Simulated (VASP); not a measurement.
# WS2 in VASP: relaxation of the atoms with PBEsol+D3(BJ)

Aim: the relaxation of the atoms of WS2 with PBEsol+D3(BJ).

All numbers are computed with VASP 6.6.1; they aren't measurements. Logs are shortened: lines on timing, memory, paths and dates and some standing lists are left out, and cuts for length are marked.

## (1) The cell of the first run

The cell holds a slab with vacuum, 3 atoms: a = 3.184 Å, b = 3.184 Å, c = 16.951 Å, α = 90.00°, β = 90.00°, γ = 120.00°.

## (2) Relaxation of the atoms, PBEsol+D3(BJ)

INCAR

```
PREC = Accurate
ENCUT = 520
EDIFF = 1E-6
ISMEAR = 0
SIGMA = 0.02
LREAL = F
LASPH = T
NELM = 60
ALGO = Normal
ISIF = 2
LWAVE = F
LCHARG = F
GGA = PS
IVDW = 12
IBRION = 2
NSW = 60
EDIFFG = -0.01
LUSENCCL = F
```

KPOINTS

```
regular mesh
0
Gamma
  12 12 2
```

POSCAR

```
WS2
1.0
    3.1835163552      0.0000000000      0.0000000000
   -1.5917581776      2.7570060369      0.0000000000
    0.0000000000      0.0000000000     16.9505778900
W S
1 2
Direct
    0.3333333300      0.6666666700      0.0000000000
    0.6666666700      0.3333333300      0.9079994900
    0.6666666700      0.3333333300      0.0920005100
```

Potentials or basis: VASP PAW PBE potentials, release 64 (W_sv, S).

The run is started by

```
cat potpaw_PBE.64/W_sv/POTCAR potpaw_PBE.64/S/POTCAR > POTCAR
mpirun -np 1 vasp_std > vasp.out
```

OUTCAR:

```text
PREC = Accurate
   ENCUT = 520
   EDIFF = 1E-6
   ISMEAR = 0
   LREAL = F
   LASPH = T
   NELM = 60
   ISIF = 2
   GGA = PS
   IVDW = 12
   IBRION = 2
   NSW = 60
   EDIFFG = -0.01
 IVDW          = 12

 ion  position               nearest neighbor table
   1  0.333  0.667  0.000-   2 2.41   3 2.41   2 2.41   3 2.41   2 2.41   3 2.41
   2  0.667  0.333  0.908-   1 2.41   1 2.41   1 2.41
   3  0.667  0.333  0.092-   1 2.41   1 2.41   1 2.41

  LATTYP: Found a hexagonal cell.
 ALAT       =     3.1835163552
 C/A-ratio  =     5.3244827413

  Lattice vectors:

 A1 = (   3.1835163552,   0.0000000000,   0.0000000000)
 A2 = (  -1.5917581776,   2.7570060369,   0.0000000000)
 A3 = (   0.0000000000,   0.0000000000,  16.9505778900)

Analysis of symmetry for initial positions (statically):
=====================================================================
 Subroutine PRICEL returns:
 Original cell was already a primitive cell.

 Routine SETGRP: Setting up the symmetry group for a
 hexagonal supercell.

 Subroutine GETGRP returns: Found 12 space group operations
 (whereof 12 operations were pure point group operations)
 out of a pool of 24 trial point group operations.

The static configuration has the point symmetry D_3h.

Analysis of symmetry for dynamics (positions and initial velocities):
=====================================================================
 Subroutine PRICEL returns:
 Original cell was already a primitive cell.

 Routine SETGRP: Setting up the symmetry group for a
 hexagonal supercell.

 Subroutine GETGRP returns: Found 12 space group operations
 (whereof 12 operations were pure point group operations)
 out of a pool of 24 trial point group operations.

The dynamic configuration has the point symmetry D_3h.

 Subroutine INISYM returns: Found 12 space group operations
 (whereof 12 operations are pure point group operations),
 and found     1 'primitive' translations

----------------------------------------------------------------------------------------

                                     Primitive cell

  volume of cell :     148.7748

  direct lattice vectors                    reciprocal lattice vectors
     3.183516355  0.000000000  0.000000000     0.314118066  0.181356150 -0.000000000
    -1.591758178  2.757006037  0.000000000     0.000000000  0.362712300  0.000000000
     0.000000000  0.000000000 16.950577890     0.000000000 -0.000000000  0.058995039

  length of vectors
     3.183516355  3.183516355 16.950577890     0.362712300  0.362712300  0.058995039

  position of ions in fractional coordinates (direct lattice)
     0.333333330  0.666666670  0.000000000
     0.666666670  0.333333330  0.907999490
     0.666666670  0.333333330  0.092000510

  ion indices of the primitive-cell ions
   primitive index   ion index
                 1           1
                 2           2
                 3           3

----------------------------------------------------------------------------------------

 KPOINTS: regular mesh

Automatic generation of k-mesh.
 Grid dimensions read from file:
 generate k-points for:   12   12    2

 Generating k-lattice:

  Cartesian coordinates                     Fractional coordinates (reciprocal lattice)
[... 58 lines left out ...]
   ENCUT  =  520.0 eV  38.22 Ry    6.18 a.u.   5.92  5.92 31.52*2*pi/ulx,y,z
   NELM   =     60;   NELMIN=  2; NELMDL= -5     # of ELM steps
   EDIFF  = 0.1E-05   stopping-criterion for ELM
   LREAL  =      F    real-space projection
   EDIFFG = -.1E-01   stopping-criterion for IOM
   NSW    =     60    number of steps for IOM
   IBRION =      2    ionic relax: 0-MD 1-quasi-New 2-CG
   NFREE  =      1    steps in history (QN), initial steepest desc. (CG)
   ISIF   =      2    stress and relaxation
   ISYM   =      2    0-nonsym 1-usesym 2-fastsym
   POTIM  = 0.5000    time-step for ionic-motion
   TEBEG  =    0.0;   TEEND  =   0.0 temperature during run
   PSTRESS=    0.0 pullay stress
   NELECT =      26.0000    total number of electrons
   NUPDOWN=      -1.0000    fix difference up-down
   EMIN   =  10.00;   EMAX   =-10.00  energy-range for DOS
   EFERMI =   0.00;   METHOD = LEGACY
   ISMEAR =     0;   SIGMA  =   0.02  broadening in eV -4-tet -1-fermi 0-gaus
   EFERMI_NEDOS =   21; number of points for ismear=-14 and -15
   IALGO  =     38    algorithm
   IMIX   =      4    mixing-type and parameters
     AMIX     =   0.40;   BMIX     =  1.00
     AMIX_MAG =   1.60;   BMIX_MAG =  1.00
  volume/ion in A,a.u.               =      49.59       334.66
  Fermi-wavevector in a.u.,A,eV,Ry     =   0.915285  1.729637 11.398226  0.837746
  Thomas-Fermi vector in A             =   2.040009
   LORBIT       =      0    0 simple, 1 ext, 2 COOP (PROOUT), +10 PAW based schemes
   GGA     = PS    functional components
   LHFCALC =     F    Hartree Fock is set to
   AEXX    =    0.0000 exact exchange contribution
   IVDW    =    12    specifies the selected vdW correction
   LEPSILON=     F    determine dielectric tensor
   LRPA    =     F    only Hartree local field effects (RPA)
 conjugate gradient relaxation of ions
 non-spin polarized calculation
 Gauss-broadening in eV      SIGMA  =   0.02
  energy-cutoff  :      520.00
  volume of cell :      148.77
 maximum number of plane-waves:      4032
 NGX is ok and might be reduce to    24
   NGX = 11   NGY = 11   NGZ = 63

--------------------------------------- Ionic step        1  -------------------------------------------

 number of electron      25.9999999 magnetization

 Free energy of the ion-electron system (eV)
  ---------------------------------------------------
  ext. energy  EPLUGINS =         0.00000000
  ---------------------------------------------------
  free energy    TOTEN  =       -25.23539143 eV

  energy without entropy =      -25.23539143  energy(sigma->0) =      -25.23539143

------------------------ aborting loop because EDIFF is reached ----------------------------------------

 Edisp (eV)   -0.73203

 E8    (eV) :    -0.4921

  FORCE on cell =-STRESS in cart. coord.  units (eV):
  Direction    XX          YY          ZZ          XY          YZ          ZX
  --------------------------------------------------------------------------------------
  -------------------------------------------------------------------------------------
  Total      -2.01879    -2.01879    -0.52177    -0.00000    -0.00000     0.00000
  in kB     -21.74066   -21.74066    -5.61896    -0.00000    -0.00000     0.00000
  external pressure =      -16.37 kB  Pullay stress =        0.00 kB

 VOLUME and BASIS-vectors are now :
 -----------------------------------------------------------------------------
  energy-cutoff  :      520.00
  volume of cell :      148.77
      direct lattice vectors                 reciprocal lattice vectors
     3.183516355  0.000000000  0.000000000     0.314118066  0.181356150 -0.000000000
    -1.591758178  2.757006037  0.000000000     0.000000000  0.362712300  0.000000000
     0.000000000  0.000000000 16.950577890     0.000000000 -0.000000000  0.058995039

 POSITION                                       TOTAL-FORCE (eV/Angst)
 -----------------------------------------------------------------------------------
     -0.00000      1.83800      0.00000         0.000000      0.000000      0.000000
      1.59176      0.91900     15.39112        -0.000000      0.000000      0.153546
      1.59176      0.91900      1.55946        -0.000000      0.000000     -0.153546
 -----------------------------------------------------------------------------------
    total drift:                                0.000002     -0.000001      0.000000

  FREE ENERGIE OF THE ION-ELECTRON SYSTEM (eV)
  ---------------------------------------------------
  free  energy   TOTEN  =       -25.9674170370 eV

  energy  without entropy=      -25.9674170370  energy(sigma->0) =      -25.96741704

--------------------------------------- Ionic step        2  -------------------------------------------

 number of electron      25.9999998 magnetization

 Free energy of the ion-electron system (eV)
  ---------------------------------------------------
  ext. energy  EPLUGINS =         0.00000000
  ---------------------------------------------------
  free energy    TOTEN  =       -25.23583291 eV

  energy without entropy =      -25.23583291  energy(sigma->0) =      -25.23583291

 E-fermi :  -0.9626     XC(G=0):  -4.5182

 val. band max:       -1.2558468605   @ k =   0.0000   0.0000   0.5000
 cond. band min:       0.4765794772   @ k =   0.3333   0.3333   0.0000
 fundamental gap:      1.7324263376
 Fermi energy:        -0.9626478145

 k-point     1 :       0.0000    0.0000    0.0000
  band No.  band energies     occupation
      1     -75.2284      2.00000
      2     -39.4775      2.00000
      3     -39.3270      2.00000
      4     -39.3270      2.00000
      5     -16.0652      2.00000
      6     -14.3506      2.00000
[... 457 lines left out ...]
      4     -39.3867      2.00000
      5     -14.5753      2.00000
      6     -13.8376      2.00000
[... 9 lines left out ...]
     16       2.3929      0.00000
     17       3.2668      0.00000

 [... further k-points ...]

------------------------ aborting loop because EDIFF is reached ----------------------------------------

 Edisp (eV)   -0.73276

 E8    (eV) :    -0.4926

  FORCE on cell =-STRESS in cart. coord.  units (eV):
  Direction    XX          YY          ZZ          XY          YZ          ZX
  --------------------------------------------------------------------------------------
  -------------------------------------------------------------------------------------
  Total      -1.85270    -1.85270    -0.05982     0.00000    -0.00000     0.00000
  in kB     -19.95196   -19.95196    -0.64425     0.00000    -0.00000     0.00000
  external pressure =      -13.52 kB  Pullay stress =        0.00 kB

 VOLUME and BASIS-vectors are now :
 -----------------------------------------------------------------------------
  energy-cutoff  :      520.00
  volume of cell :      148.77
      direct lattice vectors                 reciprocal lattice vectors
     3.183516355  0.000000000  0.000000000     0.314118066  0.181356150 -0.000000000
    -1.591758178  2.757006037  0.000000000     0.000000000  0.362712300  0.000000000
     0.000000000  0.000000000 16.950577890     0.000000000 -0.000000000  0.058995039

 POSITION                                       TOTAL-FORCE (eV/Angst)
 -----------------------------------------------------------------------------------
     -0.00000      1.83800      0.00000         0.000000     -0.000000      0.000000
      1.59176      0.91900     15.39852        -0.000000      0.000000      0.003722
      1.59176      0.91900      1.55205        -0.000000      0.000000     -0.003722
 -----------------------------------------------------------------------------------
    total drift:                                0.000002     -0.000001      0.000000

  FREE ENERGIE OF THE ION-ELECTRON SYSTEM (eV)
  ---------------------------------------------------
  free  energy   TOTEN  =       -25.9685961049 eV

  energy  without entropy=      -25.9685961049  energy(sigma->0) =      -25.96859610

 reached required accuracy - stopping structural energy minimisation
```

It took 1.7 min on 1 × NVIDIA H100 80GB with 1 thread of Intel Xeon Platinum 8481C at 2.70GHz (Sapphire Rapids), shared host; peak memory 1.3 GiB.

Results:

- Free energy: -25.9686 eV
- Energy gained by relaxing: 0.4 meV/atom
- Ionic steps: 2
- Largest force after relaxing: 0.004 eV/Å
- Band gap on the k mesh: 1.73 eV (least direct gap 1.77 eV)
- Dispersion energy per atom: -0.244 eV

Forces on the atoms (eV/Å):
```
W    0.000  0.000  0.000
S    0.000  0.000  0.004
S    0.000  0.000 -0.004
```

The path:
```
step  energy change (eV)  largest force (eV/Å)  pressure (GPa)
   1              0.0000                0.1535           -1.64
   2             -0.0012                0.0037           -1.35
```

Final structure:
```xyz
3
Lattice="3.1835 0.0000 0.0000 -1.5918 2.7570 0.0000 0.0000 0.0000 16.9506" Properties=species:S:1:pos:R:3 pbc="T T T"
W     0.0000    1.8380    0.0000
S     1.5918    0.9190   15.3985
S     1.5918    0.9190    1.5521
```

Caveat: the PAW data sets were made with another functional, which shifts forces and pressure a little; spin-orbit coupling is left out, which moves the levels of the heavy elements.
